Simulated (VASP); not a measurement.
A run of VASP 6.6.1 is set up as follows.

INCAR

```
ALGO = Normal
EDIFF = 1E-6
ENCUT = 520
GGA = PS
ISIF = 2
ISMEAR = 0
ISPIN = 2
LASPH = True
LCHARG = False
LMAXMIX = 4
LORBIT = 11
LREAL = False
LWAVE = False
MAGMOM = 0.5 0
NBANDS = 20
NELM = 150
NUPDOWN = 0.5
PREC = Accurate
SIGMA = 0.15
```

File KPOINTS:

```
k-points
0
Gamma
  20 20 20
```

Contents of POSCAR:

```
TiN
1.0
    0.0000000000      2.1828557250      2.1828557250
    2.1828557250      0.0000000000      2.1828557250
    2.1828557250      2.1828557250      0.0000000000
Ti N
1 1
Direct
    0.0000000000      0.0000000000      0.0000000000
    0.5000000000      0.5000000000      0.5000000000
```

Potentials or basis: VASP PAW PBE potentials, release 64 (Ti_sv, N).

The run is started by

```console
$ cat potpaw_PBE.64/Ti_sv/POTCAR potpaw_PBE.64/N/POTCAR > POTCAR
$ mpirun -np 1 vasp_std > vasp.out
```

Task: What does it give for the pressure?

Result: -24.6 GPa.

Caveat: the cell stands under tension; the PAW data sets were made with another functional, which shifts forces and pressure a little; the total moment is fixed, so each spin has its own Fermi level and the state may be an excited one.

Run time: the PBEsol single point behind this (2 atoms in its input) needed 2.5 min (wall time) on one MPI rank of AMD EPYC 9R45 (Zen 5). The host was shared with other jobs, which can slow a run.
